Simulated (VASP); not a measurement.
Mo, 1 atom in the cell. The typed cell holds 1 atom: a = 3.109 Å, b = 2.705 Å, c = 2.682 Å, α = 70.62°, β = 125.27°, γ = 125.07°. 

```yaml
Program: VASP 6.6.1
Task: single point
Functional: PBEsol
Potentials_or_basis: VASP PAW PBE potentials, release 64 (Mo_sv)
Cutoff: 520 eV
k_mesh: 11 × 11 × 10
Occupations: fermi-dirac, width 0.05 eV
Spin: no spin polarisation
Dipole_correction: no
Further_INCAR_settings: ALGO = Normal; EDIFF = 1e-06; NBANDS = 13
```

Potentials or basis: VASP PAW PBE potentials, release 64 (Mo_sv).

Command:

```bash
$ cat potpaw_PBE.64/Mo_sv/POTCAR > POTCAR
$ mpirun -np 1 vasp_std > vasp.out
```

Hardware: 1 thread of Intel(R) Xeon(R) Platinum 8559C (Emerald Rapids) (shared host).

Task: Estimate the wall time of this run.

Result: Run time: 19 s on 1 thread of Intel(R) Xeon(R) Platinum 8559C (Emerald Rapids), with other jobs on the host, peak memory 0.18 GiB. Counts: scf iterations 11, k points 336.
